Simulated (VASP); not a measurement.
# Ti16Si32B (a cell with a defect) in VASP: further runs, part 2 of 2

VASP 6.6.1. Earlier steps stand in the parts before.

## Step 3: Single point, PBE

Input file INCAR:

```
SYSTEM = Ti16Si32B
PREC = Accurate ; ENCUT = 520
EDIFF = 1E-6 ; ISMEAR = 1
SIGMA = 0.1 ; LREAL = Auto
LASPH = .TRUE. ; NELM = 100
ALGO = Normal ; ISIF = 2
LWAVE = .FALSE. ; LCHARG = .FALSE.
GGA = PE ; NBANDS = 192
LUSENCCL = .FALSE.
```

Input file KPOINTS:

```
Automatic mesh
0
G
  2 2 2
  0 0 0
```

Input file POSCAR:

```
Ti16Si32B
1.0
    4.8081252100      8.2721766700      0.0000000000
    4.8081252100     -8.2721766700      0.0000000000
   -4.8081252100      0.0000000000     -8.5559772500
Ti Si B
16 32 1
Direct
    0.2500309137      0.2538661799     -0.0005841530
    0.3771149157      0.1234814303      0.2528790034
    0.2494890232      0.2553504792      0.5001956965
    0.3741361890      0.1296460046      0.7531471639
    0.2476182706      0.7514265385     -0.0054277844
    0.3763964518      0.6377580119      0.2528964181
    0.2544124673      0.7590308001      0.4963015768
    0.3745362154      0.6283476466      0.7492846010
    0.7511798705      0.2550242438      0.0017360962
    0.8776411118      0.1297163217      0.2497463396
    0.7425625599      0.2455983189      0.4963319649
    0.8796786255      0.1318208068      0.7531623579
    0.7508099748      0.7546136895      0.0009412133
    0.8727451461      0.6283787501      0.2497378076
    0.7513725114      0.7531662352      0.5002063324
    0.8753868055      0.6292480827      0.7492964056
    0.4198382527      0.0847390266      0.0014934589
    0.0823078670      0.4250790763      0.0014872644
    0.0430371310      0.4593933257      0.2505326905
    0.2093752753      0.2979595777      0.2497978825
    0.4248612678      0.1131250582      0.5193135594
    0.0812896938      0.4231364788      0.4998225071
    0.0395410533      0.4588886009      0.7474945074
    0.2074759918      0.2979381555      0.7506508973
    0.4172009294      0.5875409809      0.0003450220
    0.0837635685      0.9211153655      0.0003418663
    0.0445462342      0.9621495813      0.2514305423
    0.1682968030      0.7743591733      0.2290437366
    0.4162692308      0.5840377705      0.4999604224
    0.0819885687      0.9223302680      0.5012816040
    0.0437707698      0.9610613818      0.7506542867
    0.2086891223      0.7969434832      0.7475384533
    0.9205854762      0.0865910785     -0.0001726279
    0.5798895329      0.4215092114     -0.0002272096
    0.5410899684      0.4601879245      0.2498016226
    0.7081218862      0.2995705297      0.2505567672
    0.9198974691      0.0872366985      0.5012353206
    0.5843033317      0.4242512617      0.4999565655
    0.5429156995      0.4629189796      0.7510141521
    0.7087532097      0.2921429102      0.7503959878
    0.9017944453      0.5738054397     -0.0106802528
    0.5881948036      0.9237799961     -0.0106979013
    0.5613777444      0.9632222809      0.2289944144
    0.7075317271      0.7975770719      0.2513966479
    0.9192198910      0.5850361435      0.4998680893
    0.5951339220      0.9144637798      0.5193487395
    0.5422809876      0.9665338946      0.7504082599
    0.7087012635      0.7964064744      0.7510129834
    0.4330845352      0.9368630648      0.3654267547
```

Potentials or basis: VASP PAW PBE potentials, release 64 (Ti_sv, Si, B).

Launch:

```console
> cat potpaw_PBE.64/Ti_sv/POTCAR potpaw_PBE.64/Si/POTCAR potpaw_PBE.64/B/POTCAR > POTCAR
> mpirun -np 1 vasp_std > vasp.out
```

OUTCAR:

```text
SYSTEM = Ti16Si32B
   PREC = Accurate
   ENCUT = 520
   EDIFF = 1E-6
   ISMEAR = 1
   LREAL = Auto
   LASPH = .TRUE.
   NELM = 100
   ISIF = 2
   GGA = PE

 ion  position               nearest neighbor table
   1  0.250  0.254  0.999-  20 2.55  31 2.55  35 2.55  24 2.55  33 2.74  34 2.74  25 2.77  26 2.77
                            17 2.80  18 2.80
   2  0.377  0.123  0.253-  49 2.51  17 2.57  26 2.57  21 2.58  38 2.58  27 2.76  36 2.76  35 2.81
                            28 2.83  20 2.83  43 2.87
   3  0.249  0.255  0.500-  27 2.55  24 2.55  20 2.56  39 2.56  21 2.63  29 2.73  37 2.74  30 2.77
                            22 2.78  38 2.78
   4  0.374  0.130  0.753-  21 2.44  34 2.53  17 2.55  30 2.56  31 2.74  47 2.74  32 2.74  24 2.77
                            39 2.78  40 2.79
   5  0.248  0.751  0.995-  32 2.54  23 2.54  43 2.59  28 2.59  18 2.74  17 2.74  25 2.76  26 2.76
                            41 2.85  42 2.85
   6  0.376  0.638  0.253-  49 2.51  18 2.57  25 2.57  46 2.58  29 2.58  44 2.76  19 2.76  20 2.81
                            43 2.83  35 2.83  28 2.87
   7  0.254  0.759  0.496-  47 2.55  19 2.57  32 2.58  28 2.61  46 2.75  30 2.78  29 2.79  45 2.80
                            22 2.81  21 2.86
   8  0.375  0.628  0.749-  42 2.52  29 2.54  22 2.55  25 2.55  24 2.75  39 2.76  32 2.77  48 2.77
[... 359 lines left out ...]
      5     -46.1442      2.00000
      6     -46.1097      2.00000
[... 1397 lines left out ...]
    172      11.2284     -0.00000
    173      11.4226     -0.00000
 [bands above 173 left out]

------------------------ aborting loop because EDIFF is reached ----------------------------------------

  FORCE on cell =-STRESS in cart. coord.  units (eV):
  Direction    XX          YY          ZZ          XY          YZ          ZX
  --------------------------------------------------------------------------------------
  -------------------------------------------------------------------------------------
  Total        3.3849559      0.8050515      8.1763526      1.9167775      0.0216415     -0.0148419
  in kB        7.9683501      1.8951301     19.2475300      4.5121871      0.0509452     -0.0349386
  external PRESSURE =       9.7036701 kB  Pullay stress =       0.0000000 kB

 VOLUME and BASIS-vectors are now :
 -----------------------------------------------------------------------------
  energy-cutoff  :      520.00
  volume of cell :      680.61
      direct lattice vectors                 reciprocal lattice vectors
     4.808125210  8.272176670  0.000000000     0.103990636  0.060443583 -0.058438678
     4.808125210 -8.272176670  0.000000000     0.103990636 -0.060443583 -0.058438678
    -4.808125210  0.000000000 -8.555977250     0.000000000  0.000000000 -0.116877356

 POSITION                                       TOTAL-FORCE (eV/Angst)
 -----------------------------------------------------------------------------------
     -2.38252     -0.03173     -8.55098         0.000826     -0.004039     -0.008682
      1.19106      2.09810     -2.16363         0.007513     -0.002584      0.007546
      0.02233     -0.04849     -4.27966        -0.002034     -0.004183     -0.001925
     -1.19898      2.02247     -6.44391         0.000686      0.003181      0.001061
      0.02150     -4.16759     -8.50954        -0.003959     -0.004672     -0.006004
      3.66022     -2.16203     -2.16378        -0.001939      0.008522      0.006039
[... 41 lines left out ...]
      3.62578     -0.72551     -6.42565         0.000203     -0.000343     -0.001221
      4.82986     -4.16734     -3.12658        -0.002495     -0.000317     -0.001513
 -----------------------------------------------------------------------------------
    total drift:                                0.012300     -0.020376     -0.017290

  FREE ENERGIE OF THE ION-ELECTRON SYSTEM (eV)
  ---------------------------------------------------
  free  energy   TOTEN  =      -331.7455475362 eV

  energy  without entropy=     -331.7645636586  energy(sigma->0) =     -331.75188624
```

Wall time 5.2 min (1 × NVIDIA H100 80GB with 1 thread of AMD EPYC 7R13 (Zen 3), shared host); peak memory 2 GiB.

Results:

- Free energy: -331.7455 eV
- Pressure: 1.0 GPa
- Largest force: 0.015 eV/Å
- Band gap on the k mesh: zero (an odd number of electrons rules out a gap without spin polarisation)

Forces on the atoms (eV/Å):
```
Ti   0.001 -0.004 -0.009
Ti   0.008 -0.003  0.008
Ti  -0.002 -0.004 -0.002
Ti   0.001  0.003  0.001
Ti  -0.004 -0.005 -0.006
Ti  -0.002  0.009  0.006
Ti   0.003  0.002  0.002
Ti   0.004 -0.006 -0.004
Ti   0.002  0.003  0.003
Ti  -0.007 -0.003  0.001
Ti   0.003  0.002  0.007
Ti  -0.002 -0.003 -0.004
Ti  -0.003 -0.001 -0.004
Ti   0.000 -0.003 -0.002
Ti   0.006 -0.004 -0.004
Ti   0.002  0.000 -0.008
Si   0.000  0.001 -0.001
Si  -0.003  0.001 -0.001
Si  -0.002  0.004  0.001
Si   0.000 -0.001  0.000
Si   0.007  0.000 -0.001
Si  -0.002 -0.002  0.000
Si   0.000 -0.001 -0.001
Si  -0.001  0.003  0.002
Si  -0.002  0.001 -0.001
Si   0.003  0.000  0.001
Si   0.000 -0.001  0.000
Si  -0.012  0.000  0.010
Si   0.000  0.000  0.001
Si   0.002  0.001  0.000
Si   0.002  0.003  0.000
Si  -0.002 -0.004  0.001
Si   0.001 -0.001  0.003
Si  -0.002 -0.001 -0.002
Si  -0.001  0.001  0.001
Si   0.001  0.003  0.000
Si  -0.002  0.000 -0.001
Si   0.001  0.002 -0.001
Si  -0.001  0.002  0.000
Si  -0.001 -0.002  0.000
Si   0.002  0.002 -0.002
Si   0.000 -0.002 -0.004
Si   0.009  0.008  0.008
Si  -0.001 -0.003 -0.002
Si   0.003  0.003  0.004
Si  -0.005 -0.002  0.002
Si   0.001  0.003  0.001
Si   0.000  0.000 -0.001
B   -0.002  0.000 -0.002
```

Stress tensor (GPa, compression positive):
```
0.80 0.45 0.00
0.45 0.19 0.01
0.00 0.01 1.92
```

Levels at points of the mesh, in eV from the Fermi level:
```
           k point  band 158  band 159  band 160  band 161  band 162  band 163  band 164  band 165
(0.00, 0.00, 0.00)     -0.18     -0.15     -0.11     -0.07      0.15      0.52      0.56      0.59
(0.50, 0.00, 0.00)     -0.65     -0.52     -0.46     -0.13      0.06      0.11      0.15      0.33
(0.00, 0.50, 0.50)     -0.63     -0.51     -0.49     -0.12      0.01      0.11      0.16      0.32
(0.00, 0.50, 0.00)     -0.63     -0.51     -0.49     -0.12      0.01      0.11      0.16      0.32
(0.50, 0.00, 0.50)     -0.65     -0.52     -0.46     -0.13      0.06      0.11      0.15      0.33
(0.50, 0.50, 0.00)     -0.71     -0.38     -0.33     -0.31     -0.31      0.26      0.47      0.51
(0.00, 0.00, 0.50)     -0.84     -0.30     -0.24     -0.18     -0.18      0.35      0.41      0.43
(0.50, 0.50, 0.50)     -0.55     -0.34     -0.31     -0.13     -0.12      0.21      0.21      0.28
```

Caveat: the k points lie up to 0.42 Å⁻¹ apart, too coarse for converged energies and pressures of a metal; an odd number of electrons without spin polarisation forces a metal; a magnetic or distorted state may lie lower.

## Step 4: Single point, PBE

Input file INCAR:

```
ALGO = Normal
EDIFF = 1E-7
ENCUT = 520
GGA = PE
ISIF = 2
ISMEAR = 1
LASPH = T
LCHARG = T
LELF = T
LREAL = Auto
LUSENCCL = F
LVHAR = T
LWAVE = F
NBANDS = 192
NELM = 80
PREC = Accurate
SIGMA = 0.1
```

Input file KPOINTS:

```
k-points
0
Gamma
  4 4 3
```

Input file POSCAR:

```
Ti16Si32B
1.0
    4.8081252100      8.2721766700      0.0000000000
    4.8081252100     -8.2721766700      0.0000000000
   -4.8081252100      0.0000000000     -8.5559772500
Ti Si B
16 32 1
Direct
    0.2525265500      0.2530969200     -0.0030370400
    0.3771792500      0.1273756400      0.2498777500
    0.2495357800      0.2591104800      0.4972331200
    0.3765947400      0.1288088500      0.7506444500
    0.2521239600      0.7543701500      0.0008273300
    0.3723059000      0.6237733000      0.2537646700
    0.2502965900      0.7450445100      0.4972079100
    0.3789181000      0.6311398000      0.7552615800
    0.7469961600      0.2508626000     -0.0030488800
    0.8840096500      0.1370357600      0.2537070900
    0.7489683000      0.2529722100      0.5003584300
    0.8755070900      0.1277311800      0.7484233500
    0.7512596600      0.7534722500      0.0007586500
    0.8752846200      0.6295152400      0.2498735100
    0.7539410400      0.7543322800      0.5003074700
    0.8758233400      0.6280851100      0.7491539200
    0.4191608500      0.0847566100     -0.0005902200
    0.0844340800      0.4162059900     -0.0002515400
    0.0315596800      0.4682909700      0.2308339200
    0.2017515900      0.2695757300      0.2308381100
    0.4172779700      0.0847750900      0.5002925200
    0.0649913600      0.4191963600      0.5211803200
    0.0384171200      0.4589462800      0.7608536400
    0.2067657800      0.2979157300      0.7485820400
    0.4179396100      0.5856914000      0.0024340100
    0.0837481500      0.9197969700     -0.0009494400
    0.0423426500      0.9584002900      0.2501110200
    0.2103676900      0.7987296400      0.2501111600
    0.4586488000      0.6085916400      0.5210593900
    0.0855289800      0.9224753100      0.5002843700
    0.0468036700      0.9612436400      0.7503353500
    0.2094799100      0.7951272100      0.7497408000
    0.9178892100      0.0905579000     -0.0002888300
    0.5828686700      0.4216102600     -0.0005930200
    0.5446447100      0.4603368900      0.2487605800
    0.7067092200      0.2954469900      0.2488337200
    0.9184357900      0.0830532300      0.4995032200
    0.5821183900      0.4205555800      0.4986297700
    0.5428826200      0.4615823900      0.7497012400
    0.7060661800      0.2961331200      0.7503010100
    0.9179921400      0.5862882700     -0.0009225500
    0.5870187200      0.9237085600      0.0024784700
    0.5453840900      0.9595529100      0.2502157600
    0.7073883400      0.7976449500      0.2501485100
    0.9190574200      0.5851389500      0.4987116000
    0.5836555900      0.9234360300      0.4995549300
    0.5443548900      0.9576546100      0.7485874300
    0.7248852500      0.8089004800      0.7607405800
    0.1936890300      0.4460117400      0.3849703300
```

Launch:

```console
> cat potpaw_PBE.64/Ti_sv/POTCAR potpaw_PBE.64/Si/POTCAR potpaw_PBE.64/B/POTCAR > POTCAR
> mpirun -np 1 vasp_std > vasp.out
```

It took 25 min on 1 × NVIDIA H100 80GB with 1 thread of AMD EPYC 7R13 (Zen 3), shared host; peak memory 3 GiB.

Results (log left out):

```yaml
Free_energy: -331.6189 eV
Pressure: 1.1 GPa
Largest_force: 0.188 eV/Å
Band_gap_on_the_k_mesh: zero (an odd number of electrons rules out a gap without spin polarisation)
```

Forces on the atoms (eV/Å):
```
Ti   0.036 -0.029  0.087
Ti  -0.004  0.009 -0.018
Ti  -0.038 -0.015 -0.024
Ti   0.007  0.034  0.030
Ti   0.015 -0.038 -0.010
Ti   0.052  0.007 -0.016
Ti   0.017 -0.050 -0.028
Ti   0.010  0.040  0.184
Ti  -0.060 -0.031  0.078
Ti  -0.054  0.089  0.007
Ti   0.006 -0.034 -0.003
Ti   0.001  0.033 -0.038
Ti  -0.013 -0.036 -0.029
Ti   0.008  0.037 -0.029
Ti   0.014 -0.038 -0.003
Ti   0.006  0.024 -0.010
Si  -0.011  0.060  0.014
Si   0.075 -0.052  0.040
Si   0.042 -0.106 -0.062
Si  -0.044  0.102 -0.083
Si   0.004  0.042 -0.001
Si  -0.087 -0.106  0.002
Si   0.009 -0.051 -0.023
Si   0.005  0.052  0.060
Si   0.040  0.065 -0.017
Si  -0.005 -0.011 -0.010
Si   0.014  0.080 -0.016
Si  -0.007 -0.070 -0.017
Si   0.096  0.055  0.011
Si  -0.003 -0.026  0.001
Si   0.018  0.099  0.028
Si   0.010 -0.105  0.003
Si  -0.081  0.040  0.030
Si   0.014 -0.033  0.017
Si  -0.004  0.059 -0.004
Si   0.000 -0.051 -0.011
Si   0.027  0.062 -0.020
Si   0.001  0.012 -0.012
Si  -0.017  0.115 -0.007
Si  -0.024 -0.090  0.023
Si   0.000  0.018 -0.008
Si  -0.031 -0.087 -0.006
Si   0.010 -0.017  0.010
Si  -0.014  0.011  0.017
Si   0.002  0.015 -0.010
Si  -0.021 -0.067 -0.009
Si  -0.014 -0.054  0.041
Si  -0.004  0.027 -0.020
B   -0.004  0.008 -0.137
```

Stress tensor (GPa, compression positive):
```
 0.71  0.41 -0.42
 0.41  0.62  0.01
-0.42  0.01  1.86
```

Levels at points of the mesh, in eV from the Fermi level:
```tsv
k point	band 158	band 159	band 160	band 161	band 162	band 163	band 164	band 165	band 166	band 167
(0.00, 0.00, 0.00)	-0.06	-0.03	0.01	0.05	0.26	0.65	0.69	0.72	0.82	0.83
(0.50, 0.00, 0.00)	-0.53	-0.40	-0.34	-0.02	0.18	0.24	0.28	0.45	0.49	0.66
(0.00, 0.50, 0.00)	-0.51	-0.39	-0.37	-0.01	0.13	0.23	0.29	0.44	0.51	0.60
(0.50, 0.50, 0.00)	-0.59	-0.25	-0.21	-0.19	-0.19	0.37	0.59	0.64	0.64	0.74
```

Caveat: an odd number of electrons without spin polarisation forces a metal; a magnetic or distorted state may lie lower.

## Step 5: Overview

```tsv
cell	k mesh	gap on the mesh (eV)	pressure (GPa)	largest force (eV/Å)
as given, atomic positions A	2 × 2 × 2	none	1.0	0.02
as given, atomic positions B	2 × 2 × 2	none	1.0	0.02
as given, atomic positions A	4 × 4 × 3	none	1.1	0.19
```

Alike in all rows: task single point; level PBE; potentials or basis VASP PAW PBE potentials, release 64 (Ti_sv, Si, B); no spin polarisation; cutoff (eV) 520; smearing methfessel-paxton 0.1 eV.

Caveats: some runs use coarse meshes; an odd number of electrons without spin polarisation forces a metal; a magnetic or distorted state may lie lower.

Total energies depend on the potentials used, so only differences within one code and one set of settings carry meaning.
